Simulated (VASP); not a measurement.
# Hf7N (F-43m) in VASP: single point with PBE

Aim: the single point of Hf7N with PBE.

Everything below comes from runs of VASP 6.6.1. Logs are shortened: lines on timing, memory, paths and dates and some standing lists are left out, and cuts for length are marked.

## 1. The cell of the first run

Symmetry: F-43m, No. 216, cubic system. Conventional cell: a = 9.442 Å, b = 9.442 Å, c = 9.442 Å, α = 90.00°, β = 90.00°, γ = 90.00°. Within 3.4 Å of Hf (site symmetry 2mm) lie 5 Hf at 2.61 to 2.98 Å and 2 N at 3.35 Å. Hf (site symmetry -43m) has 6 Hf at 2.61 Å within 3.4 Å. N (site symmetry -43m) has 16 Hf at 3.35 to 4.09 Å within 4.4 Å.

The cell was generated, and may not be a known phase.

## 2. Single point, PBE

INCAR

```
PREC = Accurate
ENCUT = 600
EDIFF = 1E-6
ISMEAR = 0
SIGMA = 0.2
LREAL = F
LASPH = T
NELM = 120
ALGO = Normal
ISIF = 2
LWAVE = F
LCHARG = F
GGA = PE
NBANDS = 48
GGA_COMPAT = F
```

KPOINTS

```
Automatic mesh
0
Gamma
  3 3 3
```

POSCAR

```
Hf7N
1.0
    0.0000000000      4.7208312797      4.7208312797
    4.7208312797      0.0000000000      4.7208312797
    4.7208312797      4.7208312797      0.0000000000
Hf N
7 1
Direct
    0.7768982671      0.2231017329      0.2231017329
    0.2231017329      0.7768982671      0.7768982671
    0.2231017329      0.7768982671      0.2231017329
    0.7768982671      0.2231017329      0.7768982671
    0.2231017329      0.2231017329      0.7768982671
    0.7768982671      0.7768982671      0.2231017329
    0.5000000000      0.5000000000      0.5000000000
    0.2500000000      0.2500000000      0.2500000000
```

Potentials or basis: VASP PAW PBE potentials, release 64 (Hf_pv, N).

Command:

```bash
$ cat potpaw_PBE.64/Hf_pv/POTCAR potpaw_PBE.64/N/POTCAR > POTCAR
$ mpirun -np 1 vasp_std > vasp.out
```

OUTCAR:

```text
PREC = Accurate
   ENCUT = 600
   EDIFF = 1E-6
   ISMEAR = 0
   LREAL = F
   LASPH = T
   NELM = 120
   ISIF = 2
   GGA = PE

 ion  position               nearest neighbor table
   1  0.777  0.223  0.223-   7 2.61   4 2.98   5 2.98   6 2.98   3 2.98   4 3.70   6 3.70   3 3.70
                             5 3.70
   2  0.223  0.777  0.777-   7 2.61   4 2.98   5 2.98   6 2.98   3 2.98   4 3.70   6 3.70   3 3.70
                             5 3.70
   3  0.223  0.777  0.223-   7 2.61   2 2.98   5 2.98   6 2.98   1 2.98   2 3.70   6 3.70   1 3.70
                             5 3.70
   4  0.777  0.223  0.777-   7 2.61   2 2.98   5 2.98   6 2.98   1 2.98   6 3.70   1 3.70   2 3.70
                             5 3.70
   5  0.223  0.223  0.777-   7 2.61   2 2.98   3 2.98   4 2.98   1 2.98   1 3.70   2 3.70   3 3.70
                             4 3.70
   6  0.777  0.777  0.223-   7 2.61   2 2.98   3 2.98   4 2.98   1 2.98   4 3.70   1 3.70   2 3.70
                             3 3.70
   7  0.500  0.500  0.500-   1 2.61   2 2.61   3 2.61   4 2.61   5 2.61   6 2.61
   8  0.250  0.250  0.250-

  LATTYP: Found a face centered cubic cell.
 ALAT       =     9.4416625594

  Lattice vectors:

 A1 = (   0.0000000000,   4.7208312797,   4.7208312797)
 A2 = (   4.7208312797,   0.0000000000,   4.7208312797)
 A3 = (   4.7208312797,   4.7208312797,   0.0000000000)

Analysis of symmetry for initial positions (statically):
=====================================================================
 Subroutine PRICEL returns:
 Original cell was already a primitive cell.

 Routine SETGRP: Setting up the symmetry group for a
 face centered cubic supercell.

 Subroutine GETGRP returns: Found 24 space group operations
 (whereof 24 operations were pure point group operations)
 out of a pool of 48 trial point group operations.

The static configuration has the point symmetry T_d .

Analysis of symmetry for dynamics (positions and initial velocities):
=====================================================================
 Subroutine PRICEL returns:
 Original cell was already a primitive cell.

 Routine SETGRP: Setting up the symmetry group for a
 face centered cubic supercell.

 Subroutine GETGRP returns: Found 24 space group operations
 (whereof 24 operations were pure point group operations)
 out of a pool of 48 trial point group operations.

The dynamic configuration has the point symmetry T_d .

 Subroutine INISYM returns: Found 24 space group operations
 (whereof 24 operations are pure point group operations),
 and found     1 'primitive' translations

----------------------------------------------------------------------------------------

                                     Primitive cell

  volume of cell :     210.4192

  direct lattice vectors                    reciprocal lattice vectors
     0.000000000  4.720831280  4.720831280    -0.105913550  0.105913550  0.105913550
     4.720831280  0.000000000  4.720831280     0.105913550 -0.105913550  0.105913550
     4.720831280  4.720831280  0.000000000     0.105913550  0.105913550 -0.105913550

  length of vectors
     6.676263621  6.676263621  6.676263621     0.183447650  0.183447650  0.183447650

  position of ions in fractional coordinates (direct lattice)
     0.776898267  0.223101733  0.223101733
     0.223101733  0.776898267  0.776898267
     0.223101733  0.776898267  0.223101733
     0.776898267  0.223101733  0.776898267
     0.223101733  0.223101733  0.776898267
     0.776898267  0.776898267  0.223101733
     0.500000000  0.500000000  0.500000000
     0.250000000  0.250000000  0.250000000

  ion indices of the primitive-cell ions
   primitive index   ion index
                 1           1
                 2           2
                 3           3
                 4           4
                 5           5
                 6           6
                 7           7
                 8           8

----------------------------------------------------------------------------------------

 KPOINTS: Automatic mesh

Automatic generation of k-mesh.
 Grid dimensions read from file:
 generate k-points for:    3    3    3

 Generating k-lattice:

  Cartesian coordinates                     Fractional coordinates (reciprocal lattice)
    -0.035304517  0.035304517  0.035304517     0.333333333  0.000000000  0.000000000
     0.035304517 -0.035304517  0.035304517     0.000000000  0.333333333  0.000000000
     0.035304517  0.035304517 -0.035304517     0.000000000  0.000000000  0.333333333

  Length of vectors
     0.061149217  0.061149217  0.061149217

  Shift w.r.t. Gamma in fractional coordinates (k-lattice)
     0.000000000  0.000000000  0.000000000

 Subroutine IBZKPT returns following result:
 ===========================================

 Found      4 irreducible k-points:

 Following reciprocal coordinates:
            Coordinates               Weight
  0.000000  0.000000  0.000000      1.000000
  0.333333  0.000000  0.000000      8.000000
  0.333333  0.333333  0.000000      6.000000
 -0.333333  0.333333  0.000000     12.000000
   k-points           NKPTS =      4   k-points in BZ     NKDIM =      4   number of bands    NBANDS=     48
   number of dos      NEDOS =    301   number of ions     NIONS =      8
   total plane-waves  NPLWV = 157464
   dimension x,y,z NGX =    54 NGY =   54 NGZ =   54
   dimension x,y,z NGXF=   108 NGYF=  108 NGZF=  108
   ions per type =               7   1
   NGX,Y,Z   is equivalent  to a cutoff of  13.45, 13.45, 13.45 a.u.
   NGXF,Y,Z  is equivalent  to a cutoff of  26.89, 26.89, 26.89 a.u.
 SYSTEM =  unknown system
   PREC   = accura    normal or accurate (medium, high low for compatibility)
   ISTART =      0    job   : 0-new  1-cont  2-samecut
   ICHARG =      2    charge: 1-file 2-atom 10-const
   ISPIN  =      1    spin polarized calculation?
   LNONCOLLINEAR =      F non collinear calculations
   LSORBIT =      F    spin-orbit coupling
   LASPH  =      T    aspherical Exc in radial PAW
   ENCUT  =  600.0 eV  44.10 Ry    6.64 a.u.  13.33 13.33 13.33*2*pi/ulx,y,z
   NELM   =    120;   NELMIN=  2; NELMDL= -5     # of ELM steps
   EDIFF  = 0.1E-05   stopping-criterion for ELM
   LREAL  =      F    real-space projection
   EDIFFG = 0.1E-04   stopping-criterion for IOM
   NSW    =      0    number of steps for IOM
   IBRION =     -1    ionic relax: 0-MD 1-quasi-New 2-CG
   NFREE  =      0    steps in history (QN), initial steepest desc. (CG)
   ISIF   =      2    stress and relaxation
   ISYM   =      2    0-nonsym 1-usesym 2-fastsym
   POTIM  = 0.5000    time-step for ionic-motion
   TEBEG  =    0.0;   TEEND  =   0.0 temperature during run
   PSTRESS=    0.0 pullay stress
   NELECT =      75.0000    total number of electrons
   NUPDOWN=      -1.0000    fix difference up-down
   EMIN   =  10.00;   EMAX   =-10.00  energy-range for DOS
   EFERMI =   0.00;   METHOD = LEGACY
   ISMEAR =     0;   SIGMA  =   0.20  broadening in eV -4-tet -1-fermi 0-gaus
   EFERMI_NEDOS =   21; number of points for ismear=-14 and -15
   IALGO  =     38    algorithm
   IMIX   =      4    mixing-type and parameters
     AMIX     =   0.40;   BMIX     =  1.00
     AMIX_MAG =   1.60;   BMIX_MAG =  1.00
  volume/ion in A,a.u.               =      26.30       177.50
  Fermi-wavevector in a.u.,A,eV,Ry     =   1.160736  2.193473 18.331238  1.347308
  Thomas-Fermi vector in A             =   2.297315
   LORBIT       =      0    0 simple, 1 ext, 2 COOP (PROOUT), +10 PAW based schemes
   GGA     = PE    functional components
   LHFCALC =     F    Hartree Fock is set to
   AEXX    =    0.0000 exact exchange contribution
   IVDW    =     0    specifies the selected vdW correction
   LEPSILON=     F    determine dielectric tensor
   LRPA    =     F    only Hartree local field effects (RPA)
 non-spin polarized calculation
 Gauss-broadening in eV      SIGMA  =   0.20
  energy-cutoff  :      600.00
  volume of cell :      210.42
 maximum number of plane-waves:      7036
 NGX is ok and might be reduce to    54

 number of electron      75.0000006 magnetization

 Free energy of the ion-electron system (eV)
  ---------------------------------------------------
  ext. energy  EPLUGINS =         0.00000000
  ---------------------------------------------------
  free energy    TOTEN  =       -64.00622750 eV

  energy without entropy =      -63.76380651  energy(sigma->0) =      -63.88501701

 E-fermi :   2.8181     XC(G=0):  -9.9498

 val. band max:        2.6696727344   @ k =   0.3333   0.3333   0.0000
 cond. band min:       2.8454375357   @ k =   0.3333   0.0000   0.0000
 fundamental gap:      0.1757648013
 Fermi energy:         2.8180739487

 k-point     1 :       0.0000    0.0000    0.0000
  band No.  band energies     occupation
      1     -28.5646      2.00000
      2     -28.5646      2.00000
      3     -28.5646      2.00000
      4     -28.4658      2.00000
      5     -28.3062      2.00000
      6     -28.3062      2.00000
[... 40 lines left out ...]
     47       5.0778      0.00000
     48       5.0778      0.00000

 k-point     2 :       0.3333    0.0000    0.0000
  band No.  band energies     occupation
      1     -28.6989      2.00000
      2     -28.4320      2.00000
      3     -28.4320      2.00000
      4     -28.3492      2.00000
      5     -28.2883      2.00000
      6     -28.2883      2.00000
[... 40 lines left out ...]
     47       4.6827      0.00000
     48       4.8265      0.00000

 k-point     3 :       0.3333    0.3333    0.0000
  band No.  band energies     occupation
      1     -28.5596      2.00000
      2     -28.5215      2.00000
      3     -28.5215      2.00000
      4     -28.3141      2.00000
      5     -28.2953      2.00000
      6     -28.2720      2.00000
[... 40 lines left out ...]
     47       4.4556      0.00000
     48       4.4556      0.00000

 k-point     4 :      -0.3333    0.3333    0.0000
  band No.  band energies     occupation
      1     -28.6332      2.00000
      2     -28.4746      2.00000
      3     -28.3794      2.00000
      4     -28.3251      2.00000
      5     -28.2896      2.00000
      6     -28.2732      2.00000
[... 40 lines left out ...]
     47       4.2854      0.00000
     48       4.7549      0.00000

------------------------ aborting loop because EDIFF is reached ----------------------------------------

  FORCE on cell =-STRESS in cart. coord.  units (eV):
  Direction    XX          YY          ZZ          XY          YZ          ZX
  --------------------------------------------------------------------------------------
  -------------------------------------------------------------------------------------
  Total       -0.2244627     -0.2244627     -0.2244627      0.0000000     -0.0000000     -0.0000000
  in kB       -1.7091076     -1.7091076     -1.7091076      0.0000000     -0.0000000     -0.0000000
  external PRESSURE =      -1.7091076 kB  Pullay stress =       0.0000000 kB

 VOLUME and BASIS-vectors are now :
 -----------------------------------------------------------------------------
  energy-cutoff  :      600.00
  volume of cell :      210.42
      direct lattice vectors                 reciprocal lattice vectors
     0.000000000  4.720831280  4.720831280    -0.105913550  0.105913550  0.105913550
     4.720831280  0.000000000  4.720831280     0.105913550 -0.105913550  0.105913550
     4.720831280  4.720831280  0.000000000     0.105913550  0.105913550 -0.105913550

 POSITION                                       TOTAL-FORCE (eV/Angst)
 -----------------------------------------------------------------------------------
      2.10645      4.72083      4.72083        -0.033653      0.000000      0.000000
      7.33521      4.72083      4.72083         0.033653      0.000000      0.000000
      4.72083      2.10645      4.72083         0.000000     -0.033653      0.000000
      4.72083      7.33521      4.72083         0.000000      0.033653      0.000000
      4.72083      4.72083      2.10645         0.000000      0.000000     -0.033653
      4.72083      4.72083      7.33521         0.000000      0.000000      0.033653
      4.72083      4.72083      4.72083         0.000000      0.000000      0.000000
      2.36042      2.36042      2.36042         0.000000      0.000000      0.000000
 -----------------------------------------------------------------------------------
    total drift:                                0.000000      0.000000      0.000000

  FREE ENERGIE OF THE ION-ELECTRON SYSTEM (eV)
  ---------------------------------------------------
  free  energy   TOTEN  =       -64.0062275020 eV

  energy  without entropy=      -63.7638065109  energy(sigma->0) =      -63.88501701
```

It took 95 s on 1 thread of Intel Xeon 8481C, shared host; peak memory 0.41 GiB.

Results:

| Item | Value |
| --- | --- |
| Free energy | -64.0062 eV |
| Pressure | -0.2 GPa |
| Largest force | 0.034 eV/Å |
| Band gap on the k mesh | zero (an odd number of electrons rules out a gap without spin polarisation) |

Forces in eV/Å, atoms in the order of the input:
```
Hf  -0.034  0.000  0.000
Hf   0.034  0.000  0.000
Hf   0.000 -0.034  0.000
Hf   0.000  0.034  0.000
Hf   0.000  0.000 -0.034
Hf   0.000  0.000  0.034
Hf   0.000  0.000  0.000
N    0.000  0.000  0.000
```

Caveat: the k points lie up to 0.38 Å⁻¹ apart, too coarse for converged energies and pressures of a metal; spin-orbit coupling is left out, which moves the levels of the heavy elements.

The gap in the log of VASP goes by the Fermi energy; the results here count the filled bands.